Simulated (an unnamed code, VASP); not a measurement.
**HfO2: VASP beside the unnamed code**

The input POSCAR:

```
HfO2
1.0
    4.8382036322      0.0000000000      0.0000000000
    0.0000000000      4.8382036322      0.0000000000
    0.0000000000      0.0000000000      3.2203479185
Hf O
2 4
Direct
   -0.0007146303      0.0004268213      0.0000000000
    0.4986820165      0.4988131721      0.5000000000
    0.1949191829      0.7920387885      0.5000000000
    0.3164189376      0.3223622373      0.0000000000
    0.7062573034      0.7122006031      0.0000000000
    0.8050808171      0.1818771543      0.5000000000
```

Contents of INCAR.step1:

```
SYSTEM = HfO2
ALGO = Normal
EDIFF = 1E-4
ENCUT = 520
GGA = PE
ISMEAR = 0
LASPH = .TRUE.
LCHARG = .FALSE.
LREAL = .FALSE.
LWAVE = .TRUE.
NBANDS = 31
NELM = 100
PREC = Accurate
SIGMA = 0.05
```

The input INCAR.step2:

```
SYSTEM = HfO2
ALGO = Normal
EDIFF = 1E-6
ENCUT = 520
ISIF = 2
ISMEAR = 0
ISTART = 1
LASPH = .TRUE.
LCHARG = .FALSE.
LMIXTAU = .TRUE.
LREAL = .FALSE.
LWAVE = .FALSE.
METAGGA = R2SCAN
NBANDS = 31
NELM = 100
PREC = Accurate
SIGMA = 0.05
```

File KPOINTS:

```
k-points
0
G
  6 6 8
  0 0 0
```

Input for the unnamed code:

```yaml
crystal:
  lattice:
    - [4.8382036322, 0.0, 0.0]
    - [0.0, 4.8382036322, 0.0]
    - [0.0, 0.0, 3.2203479185]
  atoms:
    - { symbol: Hf, position: [-0.0007146303, 0.0004268213, 0.0] }
    - { symbol: Hf, position: [0.4986820165, 0.4988131721, 0.5] }
    - { symbol: O, position: [0.1949191829, 0.7920387885, 0.5] }
    - { symbol: O, position: [0.3164189376, 0.3223622373, 0.0] }
    - { symbol: O, position: [0.7062573034, 0.7122006031, 0.0] }
    - { symbol: O, position: [0.8050808171, 0.1818771543, 0.5] }
basis:
  ecutwfc: 500
kpoints:
  mp_grid: { grid: [6, 6, 8] }
hamiltonian:
  xc: r2scan
scf:
  occupations: { method: gaussian, width: 0.05 }
output:
  forces: true
  stress: true
  eigenvalues: true
```

Change from the starting cell: mode 13 (463.3 1/cm) frozen in, largest displacement -0.100 Å.

Alike in both runs: task single point; functional r2SCAN; k mesh 6 × 6 × 8; occupations gaussian, width 0.05 eV; no spin polarisation.

|  | VASP | unnamed code |
| --- | --- | --- |
| version | VASP 6.6.1 | unnamed code |
| potentials or method | VASP PAW PBE potentials, release 64 (Hf_pv, O) | scalar-relativistic, plane waves, PAW |
| plane-wave cutoff (eV) | 520 | 500 |
| valence electrons in the cell | 44 | 76 |

VASP gave:

* gap on the k mesh at the Fermi level (eV): 4.53
* least direct gap on the mesh (eV): 4.53
* pressure (GPa): -1.5
* traceless stress, the component that is largest in VASP (GPa): 0.81
* rms of the force components (eV/Å): 0.597

Q: Estimate the unnamed code's values.

A: gap on the k mesh at the Fermi level (eV): 4.59; least direct gap on the mesh (eV): 4.59; pressure (GPa): 1.6; traceless stress, the component that is largest in VASP (GPa): 0.79; rms of the force components (eV/Å): 0.607.

VASP's potentials were made for PBE, not for r2SCAN. Atom by atom the forces differ by 0.034 eV/Å (rms over components). VASP's potentials hold 44 valence electrons a cell and the unnamed code's 76, so a difference there can come from the potentials and not from the codes.

Neither program's run includes spin-orbit coupling.

Run times:

- unnamed code: 43 s of wall time on 2 threads of an Arm Neoverse V2, started by `dft run input.yaml --threads 2 --pin off --max-ram 5120MiB --backend cpu --events-out ev --progress --plain --runs-dir out`.

Each time is that of a single run on a host shared with other jobs, which can slow it. A time includes anything else that the run computed. The unnamed code was a development build. These times show the scale of the cost.
